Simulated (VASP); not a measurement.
# Cu (Cmcm) in VASP: notebook

Cu is run at these levels: PBE+U; tasks: single point.

Program: VASP 6.6.1. These are calculated values, not measurements. Logs are shortened: lines on timing, memory, paths and dates and some standing lists are left out, and cuts for length are marked.

**1. The cell of the first run**

It takes space group Cmcm (No. 63, orthorhombic). Conventional cell: a = 2.437 Å, b = 7.953 Å, c = 2.475 Å, α = 90.00°, β = 90.00°, γ = 90.00°. Cu (site symmetry m2m) has 10 Cu at 2.44 to 2.54 Å within 3.2 Å.

**2. Single point, PBE+U**

POSCAR reads:

```
Cu
1.0
    1.2184636900     -3.9763780104      0.0000000000
    1.2184636900      3.9763780104      0.0000000000
    0.0000000000      0.0000000000      2.4754955235
Cu
2
Direct
    0.8661333500      0.1338666500      0.7500000000
    0.1338666500      0.8661333500      0.2500000000
```

INCAR.step1 reads:

```
SYSTEM = Cu
ALGO = Fast
EDIFF = 1E-6
ENCUT = 520
GGA = PE
ISIF = 2
ISMEAR = -1
LASPH = .TRUE.
LCHARG = .TRUE.
LDAU = .TRUE.
LDAUJ = 0
LDAUL = 2
LDAUPRINT = 1
LDAUTYPE = 2
LDAUU = 4
LMAXMIX = 4
LREAL = .FALSE.
LWAVE = .FALSE.
NBANDS = 18
NELM = 150
PREC = Accurate
SIGMA = 0.05
```

KPOINTS.step1 reads:

```
k-points
0
G
  11 11 11
  0 0 0
```

INCAR.step2 reads:

```
SYSTEM = Cu
ALGO = Fast
EDIFF = 1E-6
ENCUT = 520
GGA = PE
ICHARG = 11
ISIF = 2
ISMEAR = -5
LASPH = .TRUE.
LCHARG = .FALSE.
LDAU = .TRUE.
LDAUJ = 0
LDAUL = 2
LDAUPRINT = 1
LDAUTYPE = 2
LDAUU = 4
LMAXMIX = 4
LORBIT = 11
LREAL = .FALSE.
LWAVE = .FALSE.
NEDOS = 2001
NELM = 150
PREC = Accurate
SIGMA = 0.05
```

KPOINTS.step2 reads:

```
k-points
0
G
  17 17 17
  0 0 0
```

Potentials or basis: VASP PAW PBE potentials, release 64 (Cu).

Run with:

```bash
> cat potpaw_PBE.64/Cu/POTCAR > POTCAR
> cp INCAR.step1 INCAR
> cp KPOINTS.step1 KPOINTS
> mpirun -np 1 vasp_std > vasp.out
> cp INCAR.step2 INCAR
> cp KPOINTS.step2 KPOINTS
> mpirun -np 1 vasp_std > vasp.out
```

OUTCAR:

```text
SYSTEM = Cu
   EDIFF = 1E-6
   ENCUT = 520
   GGA = PE
   ICHARG = 11
   ISIF = 2
   ISMEAR = -5
   LASPH = .TRUE.
   LORBIT = 11
   LREAL = .FALSE.
   NELM = 150
   PREC = Accurate

 ion  position               nearest neighbor table
   1  0.866  0.134  0.750-   2 2.46   2 2.46   2 2.54   2 2.54   2 2.54   2 2.54
   2  0.134  0.866  0.250-   1 2.46   1 2.46   1 2.54   1 2.54   1 2.54   1 2.54

  LATTYP: Found a base centered orthorhombic cell.
 ALAT       =     2.4369273800
 B/A-ratio  =     3.2634357864
 C/A-ratio  =     1.0158265461

  Lattice vectors:

 A1 = (   1.2184636900,  -3.9763780104,   0.0000000000)
 A2 = (   1.2184636900,   3.9763780104,   0.0000000000)
 A3 = (   0.0000000000,   0.0000000000,   2.4754955235)

Analysis of symmetry for initial positions (statically):
=====================================================================
 Subroutine PRICEL returns:
 Original cell was already a primitive cell.

 Routine SETGRP: Setting up the symmetry group for a
 base centered orthorhombic supercell.

 Subroutine GETGRP returns: Found  8 space group operations
 (whereof  4 operations were pure point group operations)
 out of a pool of  8 trial point group operations.

The static configuration has the point symmetry C_2h.
 The point group associated with its full space group is D_2h.

Analysis of symmetry for dynamics (positions and initial velocities):
=====================================================================
 Subroutine PRICEL returns:
 Original cell was already a primitive cell.

 Routine SETGRP: Setting up the symmetry group for a
 base centered orthorhombic supercell.

 Subroutine GETGRP returns: Found  8 space group operations
 (whereof  4 operations were pure point group operations)
 out of a pool of  8 trial point group operations.

The dynamic configuration has the point symmetry C_2h.
 The point group associated with its full space group is D_2h.

 Subroutine INISYM returns: Found  8 space group operations
 (whereof  4 operations are pure point group operations),
 and found     1 'primitive' translations

----------------------------------------------------------------------------------------

                                     Primitive cell

  volume of cell :      23.9879

  direct lattice vectors                    reciprocal lattice vectors
     1.218463690 -3.976378010  0.000000000     0.410352811 -0.125742572  0.000000000
     1.218463690  3.976378010  0.000000000     0.410352811  0.125742572  0.000000000
     0.000000000  0.000000000  2.475495523     0.000000000  0.000000000  0.403959527

  length of vectors
     4.158874348  4.158874348  2.475495523     0.429186001  0.429186001  0.403959527

  position of ions in fractional coordinates (direct lattice)
     0.866133350  0.133866650  0.750000000
     0.133866650  0.866133350  0.250000000

  ion indices of the primitive-cell ions
   primitive index   ion index
                 1           1
                 2           2

----------------------------------------------------------------------------------------

 KPOINTS: k-points

Automatic generation of k-mesh.
 Grid dimensions read from file:
 generate k-points for:   17   17   17

 Generating k-lattice:

  Cartesian coordinates                     Fractional coordinates (reciprocal lattice)
     0.024138401 -0.007396622  0.000000000     0.058823529 -0.000000000  0.000000000
     0.024138401  0.007396622  0.000000000    -0.000000000  0.058823529  0.000000000
[... 112 lines left out ...]
  0.0000  0.0000  0.0047  0.0000  0.9298

spin component  2

  0.9395 -0.0000  0.0000 -0.0000  0.0000
 -0.0000  0.9297  0.0000  0.0000  0.0000
  0.0000  0.0000  0.9292 -0.0000  0.0047
 -0.0000  0.0000 -0.0000  0.9456  0.0000
  0.0000  0.0000  0.0047  0.0000  0.9298

 occupancies and eigenvectors

  o =  0.9248  v =  0.0000  0.0000  0.7317 -0.0000 -0.6816  0.0000  0.0000  0.0000  0.0000  0.0000      0.0000  0.0000  0.0000  0.0000  0.0000  0.0000  0.0000  0.0000  0.0000  0.0000
  o =  0.9248  v =  0.0000  0.0000  0.0000  0.0000  0.0000  0.0000  0.0000  0.7317 -0.0000 -0.6816      0.0000  0.0000  0.0000  0.0000  0.0000  0.0000  0.0000  0.0000  0.0000  0.0000
  o =  0.9297  v =  0.0000  1.0000 -0.0000  0.0000 -0.0000  0.0000  0.0000  0.0000  0.0000  0.0000      0.0000  0.0000  0.0000  0.0000  0.0000  0.0000  0.0000  0.0000  0.0000  0.0000
  o =  0.9297  v =  0.0000  0.0000  0.0000  0.0000  0.0000  0.0000  1.0000 -0.0000  0.0000 -0.0000      0.0000  0.0000  0.0000  0.0000  0.0000  0.0000  0.0000  0.0000  0.0000  0.0000
  o =  0.9342  v =  0.0000  0.0000  0.0000  0.0000  0.0000  0.0000 -0.0000 -0.6816  0.0000 -0.7317      0.0000  0.0000  0.0000  0.0000  0.0000  0.0000  0.0000  0.0000  0.0000  0.0000
  o =  0.9342  v =  0.0000 -0.0000 -0.6816  0.0000 -0.7317  0.0000  0.0000  0.0000  0.0000  0.0000      0.0000  0.0000  0.0000  0.0000  0.0000  0.0000  0.0000  0.0000  0.0000  0.0000
  o =  0.9395  v =  1.0000  0.0000  0.0000  0.0000  0.0000  0.0000  0.0000  0.0000  0.0000  0.0000      0.0000  0.0000  0.0000  0.0000  0.0000  0.0000  0.0000  0.0000  0.0000  0.0000
  o =  0.9395  v =  0.0000  0.0000  0.0000  0.0000  0.0000  1.0000  0.0000  0.0000  0.0000  0.0000      0.0000  0.0000  0.0000  0.0000  0.0000  0.0000  0.0000  0.0000  0.0000  0.0000
  o =  0.9456  v =  0.0000  0.0000  0.0000  0.0000  0.0000  0.0000 -0.0000  0.0000  1.0000  0.0000      0.0000  0.0000  0.0000  0.0000  0.0000  0.0000  0.0000  0.0000  0.0000  0.0000
  o =  0.9456  v =  0.0000 -0.0000  0.0000  1.0000  0.0000  0.0000  0.0000  0.0000  0.0000  0.0000      0.0000  0.0000  0.0000  0.0000  0.0000  0.0000  0.0000  0.0000  0.0000  0.0000

atom =   2  type =  1  l = 2

 onsite density matrix

spin component  1

  0.9395 -0.0000  0.0000 -0.0000  0.0000
 -0.0000  0.9297  0.0000  0.0000  0.0000
  0.0000  0.0000  0.9292 -0.0000  0.0047
 -0.0000  0.0000 -0.0000  0.9456  0.0000
  0.0000  0.0000  0.0047  0.0000  0.9298

spin component  2

  0.9395 -0.0000  0.0000 -0.0000  0.0000
 -0.0000  0.9297  0.0000  0.0000  0.0000
  0.0000  0.0000  0.9292 -0.0000  0.0047
 -0.0000  0.0000 -0.0000  0.9456  0.0000
  0.0000  0.0000  0.0047  0.0000  0.9298

 occupancies and eigenvectors

  o =  0.9248  v =  0.0000  0.0000  0.7317 -0.0000 -0.6816  0.0000  0.0000  0.0000  0.0000  0.0000      0.0000  0.0000  0.0000  0.0000  0.0000  0.0000  0.0000  0.0000  0.0000  0.0000
  o =  0.9248  v =  0.0000  0.0000  0.0000  0.0000  0.0000  0.0000  0.0000  0.7317 -0.0000 -0.6816      0.0000  0.0000  0.0000  0.0000  0.0000  0.0000  0.0000  0.0000  0.0000  0.0000
  o =  0.9297  v =  0.0000  1.0000 -0.0000  0.0000 -0.0000  0.0000  0.0000  0.0000  0.0000  0.0000      0.0000  0.0000  0.0000  0.0000  0.0000  0.0000  0.0000  0.0000  0.0000  0.0000
  o =  0.9297  v =  0.0000  0.0000  0.0000  0.0000  0.0000  0.0000  1.0000 -0.0000  0.0000 -0.0000      0.0000  0.0000  0.0000  0.0000  0.0000  0.0000  0.0000  0.0000  0.0000  0.0000
  o =  0.9342  v =  0.0000  0.0000  0.0000  0.0000  0.0000  0.0000 -0.0000 -0.6816  0.0000 -0.7317      0.0000  0.0000  0.0000  0.0000  0.0000  0.0000  0.0000  0.0000  0.0000  0.0000
  o =  0.9342  v =  0.0000 -0.0000 -0.6816  0.0000 -0.7317  0.0000  0.0000  0.0000  0.0000  0.0000      0.0000  0.0000  0.0000  0.0000  0.0000  0.0000  0.0000  0.0000  0.0000  0.0000
  o =  0.9395  v =  1.0000  0.0000  0.0000  0.0000  0.0000  0.0000  0.0000  0.0000  0.0000  0.0000      0.0000  0.0000  0.0000  0.0000  0.0000  0.0000  0.0000  0.0000  0.0000  0.0000
  o =  0.9395  v =  0.0000  0.0000  0.0000  0.0000  0.0000  1.0000  0.0000  0.0000  0.0000  0.0000      0.0000  0.0000  0.0000  0.0000  0.0000  0.0000  0.0000  0.0000  0.0000  0.0000
  o =  0.9456  v =  0.0000  0.0000  0.0000  0.0000  0.0000  0.0000 -0.0000  0.0000  1.0000  0.0000      0.0000  0.0000  0.0000  0.0000  0.0000  0.0000  0.0000  0.0000  0.0000  0.0000
  o =  0.9456  v =  0.0000 -0.0000  0.0000  1.0000  0.0000  0.0000  0.0000  0.0000  0.0000  0.0000      0.0000  0.0000  0.0000  0.0000  0.0000  0.0000  0.0000  0.0000  0.0000  0.0000

 number of electron      21.9999988 magnetization

 Free energy of the ion-electron system (eV)
  ---------------------------------------------------
  ext. energy  EPLUGINS =         0.00000000
  ---------------------------------------------------
  free energy    TOTEN  =        -4.47042260 eV

  energy without entropy =       -4.47042260  energy(sigma->0) =       -4.47042260

 E-fermi :   7.0096     XC(G=0): -12.5131

 val. band max:        7.0890148018   @ k =   0.3529   0.1765   0.1176
 cond. band min:       6.9885706624   @ k =   0.2941   0.2941   0.1176
 fundamental gap:     -0.1004441394
 Fermi energy:         7.0095767699

 k-point     1 :       0.0000    0.0000    0.0000
  band No.  band energies     occupation
      1      -1.7920      2.00000
      2       1.5067      2.00000
      3       2.1477      2.00000
      4       2.5987      2.00000
      5       3.2932      2.00000
      6       3.5530      2.00000
      7       3.9480      2.00000
      8       4.2614      2.00000
      9       4.4172      2.00000
     10       4.5586      2.00000
     11       4.8896      2.00000
     12       7.3736      0.00000
     13      11.9014      0.00000
     14      22.2343      0.00000
[... 401 lines left out ...]
      2       1.5457      2.00000
      3       2.1634      2.00000
      4       2.6609      2.00000
      5       3.3280      2.00000
      6       3.5323      2.00000
      7       3.8392      2.00000
      8       4.2157      2.00000
      9       4.3778      2.00000
     10       4.5422      2.00000
     11       4.8574      2.00000
     12       7.0824      0.45709
     13      12.5930      0.00000
     14      22.4588      0.00000
     15      23.5225      0.00000

 [... further k-points ...]
[... 5 lines left out ...]
  --------------------------------------------------------------------------------------
  -------------------------------------------------------------------------------------
  Total        0.7439408      0.7918864      0.9217687      0.0000000      0.0000000      0.0000000
  in kB       49.6885782     52.8909165     61.5658852      0.0000000      0.0000000      0.0000000
  external PRESSURE =      54.7151267 kB  Pullay stress =       0.0000000 kB

 VOLUME and BASIS-vectors are now :
 -----------------------------------------------------------------------------
  energy-cutoff  :      520.00
  volume of cell :       23.99
      direct lattice vectors                 reciprocal lattice vectors
     1.218463690 -3.976378010  0.000000000     0.410352811 -0.125742572  0.000000000
     1.218463690  3.976378010  0.000000000     0.410352811  0.125742572  0.000000000
     0.000000000  0.000000000  2.475495523     0.000000000  0.000000000  0.403959527

 POSITION                                       TOTAL-FORCE (eV/Angst)
 -----------------------------------------------------------------------------------
      1.21846     -2.91177      1.85662         0.000000     -0.024118     -0.000000
      1.21846      2.91177      0.61887         0.000000      0.024118      0.000000
 -----------------------------------------------------------------------------------
    total drift:                                0.000000      0.000000      0.000000

  FREE ENERGIE OF THE ION-ELECTRON SYSTEM (eV)
  ---------------------------------------------------
  free  energy   TOTEN  =        -4.4704226014 eV

  energy  without entropy=       -4.4704226014  energy(sigma->0) =       -4.47042260

 total charge

# of ion       s       p       d       tot
------------------------------------------
    1        0.447   0.342   9.326  10.115
    2        0.447   0.342   9.326  10.115
--------------------------------------------------
tot          0.895   0.683  18.652  20.230
```

Run time: 84 s. Hardware: 1 thread of Intel Xeon 6975P-C (Granite Rapids), shared host; peak memory 0.34 GiB.

Results:

```
Valence electrons inside the program's atomic spheres : Cu 10.12
```

Eigenvalues of the final occupation matrices:
| site | spin | trace | eigenvalues |
| --- | --- | --- | --- |
| site 1 d | 1 | 4.67 | 0.92 0.93 0.93 0.94 0.95 |
| site 1 d | 2 | 4.67 | 0.92 0.93 0.93 0.94 0.95 |
| site 2 d | 1 | 4.67 | 0.92 0.93 0.93 0.94 0.95 |
| site 2 d | 2 | 4.67 | 0.92 0.93 0.93 0.94 0.95 |

Caveat: U without spin polarisation on a metal has little footing; the U is typed as a test and isn't derived for this compound.

**3. Single point, PBE+U**

POSCAR is that of step 2.

INCAR.step1 reads:

```
SYSTEM = Cu
PREC     = Accurate       ! precision mode
ENCUT    = 520            ! plane-wave cutoff, eV
EDIFF    = 1E-6           ! SCF threshold, eV
ISMEAR   = -1             ! smearing method
SIGMA    = 0.05           ! smearing width, eV
LREAL    = .FALSE.        ! projectors in reciprocal space
LASPH    = .TRUE.         ! aspherical terms in the spheres
NELM     = 150            ! most SCF steps
ALGO     = Normal         ! electronic algorithm
ISIF     = 2              ! what is computed and relaxed
LWAVE    = .FALSE.        ! write WAVECAR
LCHARG   = .TRUE.         ! write CHGCAR
LMAXMIX  = 4              ! l up to which the mixer works
LDAU     = .TRUE.         ! DFT+U
LDAUTYPE = 2            
LDAUL    = 2              ! shell
LDAUU    = 6              ! U, eV
LDAUJ    = 0            
LDAUPRINT= 1            
GGA      = PE             ! functional
NBANDS   = 18             ! bands
```

KPOINTS.step1 reads:

```
regular mesh
0
G
  11 11 11
  0 0 0
```

INCAR.step2 reads:

```
SYSTEM = Cu
PREC     = Accurate       ! precision mode
ENCUT    = 520            ! plane-wave cutoff, eV
EDIFF    = 1E-6           ! SCF threshold, eV
ISMEAR   = -5             ! smearing method
SIGMA    = 0.05           ! smearing width, eV
LREAL    = .FALSE.        ! projectors in reciprocal space
LASPH    = .TRUE.         ! aspherical terms in the spheres
NELM     = 150            ! most SCF steps
ALGO     = Normal         ! electronic algorithm
ISIF     = 2              ! what is computed and relaxed
LWAVE    = .FALSE.        ! write WAVECAR
LCHARG   = .FALSE.        ! write CHGCAR
LMAXMIX  = 4              ! l up to which the mixer works
LDAU     = .TRUE.         ! DFT+U
LDAUTYPE = 2            
LDAUL    = 2              ! shell
LDAUU    = 6              ! U, eV
LDAUJ    = 0            
LDAUPRINT= 1            
GGA      = PE             ! functional
LORBIT   = 11             ! projections on sites
NEDOS    = 1001           ! points of the DOS
ICHARG   = 11             ! starting density
```

KPOINTS.step2 reads:

```
regular mesh
0
G
  17 17 17
  0 0 0
```

Potentials or basis: VASP PAW PBE potentials, release 64 (Cu).

Run with:

```bash
> cat potpaw_PBE.64/Cu/POTCAR > POTCAR
> cp INCAR.step1 INCAR
> cp KPOINTS.step1 KPOINTS
> mpirun -np 1 vasp_std > vasp.out
> cp INCAR.step2 INCAR
> cp KPOINTS.step2 KPOINTS
> mpirun -np 1 vasp_std > vasp.out
```

Run time: 70 s. Hardware: 1 thread of Intel Xeon 6975P-C (Granite Rapids), shared host; peak memory 0.34 GiB.

The run converged. Its results:

- Valence electrons inside the program's atomic spheres: Cu 10.16

Levels at points of the mesh, in eV from the Fermi level:
```tsv
k point	band 9	band 10	band 11	band 12	band 13	band 14
(0.00, 0.00, 0.00)	-3.07	-2.92	-2.57	0.54	4.88	15.42
```

Eigenvalues of the final occupation matrices:
```tsv
site	spin	trace	eigenvalues
site 1 d	1	4.71	0.93 0.94 0.94 0.95 0.95
site 1 d	2	4.71	0.93 0.94 0.94 0.95 0.95
site 2 d	1	4.71	0.93 0.94 0.94 0.95 0.95
site 2 d	2	4.71	0.93 0.94 0.94 0.95 0.95
```

Caveat: U without spin polarisation on a metal has little footing; the U is typed as a test and isn't derived for this compound.
